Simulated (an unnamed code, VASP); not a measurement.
# Two plane-wave programs on Li2CaO2

```xyz
5
Lattice="3.8863 0.0000 0.0000 -1.9431 3.3656 0.0000 0.0000 0.0000 8.1277" Properties=species:S:1:pos:R:3 pbc="T T T"
Li    0.0000    2.2437    6.8221
Li    1.9431    1.1219    1.3056
Ca    0.0000    0.0000    4.0639
O     0.0000    2.2437    2.2915
O     1.9431    1.1219    5.8362
```

Alike in both runs: task relaxation of cell and atoms; functional PBE; k mesh 6 × 6 × 2; occupations gaussian, width 0.1 eV; no spin polarisation.

|  | VASP | unnamed code |
| --- | --- | --- |
| version | VASP 6.6.1 | unnamed code |
| potentials or method | VASP PAW PBE potentials, release 64 (Li_sv, Ca_sv, O) | scalar-relativistic, plane waves, PAW |
| plane-wave cutoff (eV) | 600 | 420 |
| valence electrons in the cell | 28 | 28 |

The unnamed code gave:

| Quantity | Value |
| --- | --- |
| gap on the k mesh at the Fermi level, each at its own relaxed structure (eV) | 4.67 |
| relaxed volume (Å³/atom) | 10.70 |
| relaxed length of the cell vector where the two differ most in proportion (Å) | 3.360 |

Q: Estimate VASP's values.

A: gap on the k mesh at the Fermi level, each at its own relaxed structure (eV): 4.66; relaxed volume (Å³/atom): 10.71; relaxed length of the cell vector where the two differ most in proportion (Å): 3.363.

Noted on VASP's run: the cutoff is under 1.25 times that of the potentials, so the pressure is a little rough; the volume moved by over 15 %.

Cost of the runs:

|  | VASP | unnamed code |
| --- | --- | --- |
| wall time | not given | 24 s |
| run on | 1 core | 1 thread |
| processor | Intel Xeon 6975P-C (Granite Rapids) | Arm Neoverse V2 |
| launch command | `mpirun -np 1 vasp_std > vasp.out` | `dft run input.yaml --threads 1 --pin off --max-ram 2048MiB --backend cpu --events-out ev --progress --plain --runs-dir out` |

Each time is that of a single run on a shared host, so it is rough. The unnamed code's time covers its whole relaxation, of 16 steps. The unnamed code was a development build. These times show the scale of the cost.
